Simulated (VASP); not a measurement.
A run of VASP 6.6.1 is set up as follows.

The input POSCAR:

```
H
1.0
   15.0000000000      0.0000000000      0.0000000000
    0.0000000000     15.5000000000      0.0000000000
    0.0000000000      0.0000000000     16.0000000000
H
1
Direct
    0.5000000000      0.5000000000      0.5000000000
```

INCAR.step1

```
SYSTEM = H
PREC     = Accurate       ! precision mode
ENCUT    = 520            ! plane-wave cutoff, eV
ISMEAR   = 0              ! smearing method
SIGMA    = 0.005          ! smearing width, eV
LREAL    = .FALSE.        ! projectors in reciprocal space
LASPH    = .TRUE.         ! aspherical terms in the spheres
NELM     = 150            ! most SCF steps
ISPIN    = 2              ! spin polarisation
MAGMOM   = 1              ! initial moments
NBANDS   = 10             ! bands
ISYM     = 0            
GGA      = PE             ! functional
ALGO     = Normal         ! electronic algorithm
EDIFF    = 1E-4           ! SCF threshold, eV
LWAVE    = .TRUE.         ! write WAVECAR
LCHARG   = .FALSE.        ! write CHGCAR
```

File INCAR.step2:

```
SYSTEM = H
PREC     = Accurate       ! precision mode
ENCUT    = 520            ! plane-wave cutoff, eV
EDIFF    = 1E-6           ! SCF threshold, eV
ISMEAR   = 0              ! smearing method
SIGMA    = 0.005          ! smearing width, eV
LREAL    = .FALSE.        ! projectors in reciprocal space
LASPH    = .TRUE.         ! aspherical terms in the spheres
NELM     = 150            ! most SCF steps
ALGO     = Normal         ! electronic algorithm
ISIF     = 2              ! what is computed and relaxed
LWAVE    = .FALSE.        ! write WAVECAR
LCHARG   = .FALSE.        ! write CHGCAR
ISPIN    = 2              ! spin polarisation
MAGMOM   = 1              ! initial moments
LORBIT   = 11             ! projections on sites
METAGGA  = R2SCAN         ! meta-GGA
LMIXTAU  = .TRUE.       
NBANDS   = 10             ! bands
ISYM     = 0            
ISTART   = 1
```

Contents of KPOINTS:

```
regular mesh
0
G
  1 1 1
  0 0 0
```

Potentials or basis: VASP PAW PBE potentials, release 64 (H).

Run with:

```sh
$ cat potpaw_PBE.64/H/POTCAR > POTCAR
$ cp INCAR.step1 INCAR
$ mpirun -np 1 vasp_gam > vasp.out
$ cp INCAR.step2 INCAR
$ mpirun -np 1 vasp_gam > vasp.out
```

Problem. Predict the site moments.

Solution. H +0.38 μB.

Problem. Predict the net moment.

Solution. 1.00 μB per cell.

Problem. Predict the gap between the frontier levels.

Solution. 5.81 eV.

Run time: the r2SCAN single point behind this took 20 min (wall time) on one MPI rank of AMD EPYC 7R13 (Zen 3). The host was shared, so the time is rough.
